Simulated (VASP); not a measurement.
**CsI: single point with PBE**

The system is CsI.

```
Cs I
1.0
     0.00000    3.80580    3.80580
     3.80580    0.00000    3.80580
     3.80580    3.80580    0.00000
Cs I
1 1
Direct
  0.00000 0.00000 0.00000
  0.50000 0.50000 0.50000
```

```
Program                : VASP 6.6.1
Task                   : single point
Functional             : PBE
Potentials or basis    : VASP PAW PBE potentials, release 64 (Cs_sv, I)
Cutoff                 : 500 eV
k mesh                 : 6 × 6 × 6
Occupations            : gaussian, width 0.02 eV
Spin                   : no spin polarisation
Dipole correction      : no
Further INCAR settings : ALGO = Normal; EDIFF = 1e-06; NBANDS = 15
```

The pressure is 1.0 GPa. The band gap on the k mesh is 4.06 eV.

Levels at points of the mesh, in eV from the valence-band top:
```csv
k point,band 4,band 5,band 6,band 7,band 8,band 9,band 10,band 11,band 12,band 13
"(0.00, 0.00, 0.00)",-6.63,-6.63,0.00,0.00,0.00,4.06,5.65,5.65,5.65,6.25
"(0.50, 0.00, 0.00)",-6.63,-6.56,-0.89,-0.40,-0.40,6.01,6.52,7.51,7.51,8.40
"(0.50, 0.50, 0.00)",-6.71,-6.71,-0.29,-0.09,-0.09,4.39,6.10,7.08,7.59,8.19
```

Run time: 26 s on 1 thread of Intel(R) Xeon(R) Platinum 8259CL CPU @ 2.50GHz (Skylake/Cascade Lake) (shared host), peak memory 0.24 GiB.

Caveat: spin-orbit coupling is left out, which moves the levels of the heavy elements. A k mesh can miss the band edges.
